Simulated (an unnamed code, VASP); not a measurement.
## One calculation of S, two programs

INCAR

```
PREC = Accurate ; ENCUT = 520
EDIFF = 1E-6 ; ISMEAR = 0
SIGMA = 0.15 ; LREAL = False
LASPH = True ; NELM = 60
ALGO = Normal ; ISIF = 2
LWAVE = False ; LCHARG = True
GGA = PS ; LELF = True
LVHAR = True ; NBANDS = 9
```

Contents of KPOINTS:

```
regular mesh
0
Gamma
  20 20 20
```

POSCAR

```
S
1.0
    0.0000000000      2.0442091026      1.9943503440
    2.0442091026      0.0000000000      1.9943503440
    2.0442091026      2.0442091026      0.0000000000
S
1
Direct
    0.0000000000      0.0000000000      0.0000000000
```

Input for the unnamed code:

```yaml
crystal:
  lattice:
    - [0.0, 2.0442091026, 1.994350344]
    - [2.0442091026, 0.0, 1.994350344]
    - [2.0442091026, 2.0442091026, 0.0]
  atoms:
    - { symbol: S, position: [0.0, 0.0, 0.0] }
basis:
  ecutwfc: 420
kpoints:
  mp_grid: { grid: [20, 20, 20] }
hamiltonian:
  xc: pbesol
scf:
  occupations: { method: gaussian, width: 0.15 }
output:
  forces: true
  stress: true
  eigenvalues: true
```

Change from the starting cell: strain +0.025 along x and y, +0.000 along z, atoms carried along.

Alike in both runs: task single point; functional PBEsol; k mesh 20 × 20 × 20; occupations gaussian, width 0.15 eV; no spin polarisation.

|  | VASP | unnamed code |
| --- | --- | --- |
| version | VASP 6.6.1 | unnamed code |
| potentials or method | VASP PAW PBE potentials, release 64 (S) | scalar-relativistic, plane waves, PAW |
| plane-wave cutoff (eV) | 520 | 420 |
| valence electrons in the cell | 6 | 6 |

|  | VASP | unnamed code | unnamed code less VASP |
| --- | --- | --- | --- |
| gap on the k mesh at the Fermi level (eV) | none | none | - |
| pressure (GPa) | -8.4 | -8.4 | -0.02 |
| traceless stress, the component that is largest in VASP (GPa) | -1.31 | -1.31 | -0.005 |

VASP's potentials were made for PBE, not for PBEsol. A gap of «none» marks a metal or a gap that the smearing closes. With one functional, cell and mesh, what is left measures potentials, basis and numerics.
